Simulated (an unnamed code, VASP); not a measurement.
**One calculation of Ca2SiN2, two programs**

```
CELL_PARAMETERS angstrom
5.50123 0.00000 0.00000
-2.75061 4.76420 0.00000
0.00000 0.00000 5.14015
ATOMIC_POSITIONS crystal
Ca 0.33333 0.66667 0.50000
Ca 0.66667 0.33333 0.50000
Si 0.00000 0.00000 0.50000
N 0.00000 0.00000 0.11458
N 0.00000 0.00000 0.88542
```

Alike in both runs: task relaxation of cell and atoms; functional PBE; k mesh 12 × 12 × 8; occupations gaussian, width 0.1 eV; no spin polarisation.

```csv
,VASP,unnamed code
version,VASP 6.6.1,unnamed code
potentials or method,"VASP PAW PBE potentials, release 64 (Ca_sv, Si, N)","scalar-relativistic, plane waves, PAW"
plane-wave cutoff (eV),600,420
valence electrons in the cell,34,34
```

VASP gave:

| Item | Value |
| --- | --- |
| gap on the k mesh at the Fermi level, each at its own relaxed structure (eV) | none |
| relaxed volume (Å³/atom) | 27.26 |
| relaxed length of the cell vector where the two differ most in proportion (Å) | 5.092 |

Question: Which values does the unnamed code return?

Answer: gap on the k mesh at the Fermi level, each at its own relaxed structure (eV): none; relaxed volume (Å³/atom): 27.50; relaxed length of the cell vector where the two differ most in proportion (Å): 5.114.

A gap of «none» marks a metal or a gap that the smearing closes.

Noted on VASP's run: the standard files for N, O and F lose accuracy on very short bonds.

Cost of the runs:

- unnamed code: 5.6 min of wall time on 1 thread of an Intel Xeon at 2.5 GHz (Skylake/Cascade Lake), started by `dft run input.yaml --threads 1 --pin off --max-ram 2560MiB --backend cpu --events-out ev --progress --plain --runs-dir out`.

Each time is that of a single run on a shared host, so it is rough. The unnamed code's time covers its whole relaxation, of 8 steps. The unnamed code was a development build.
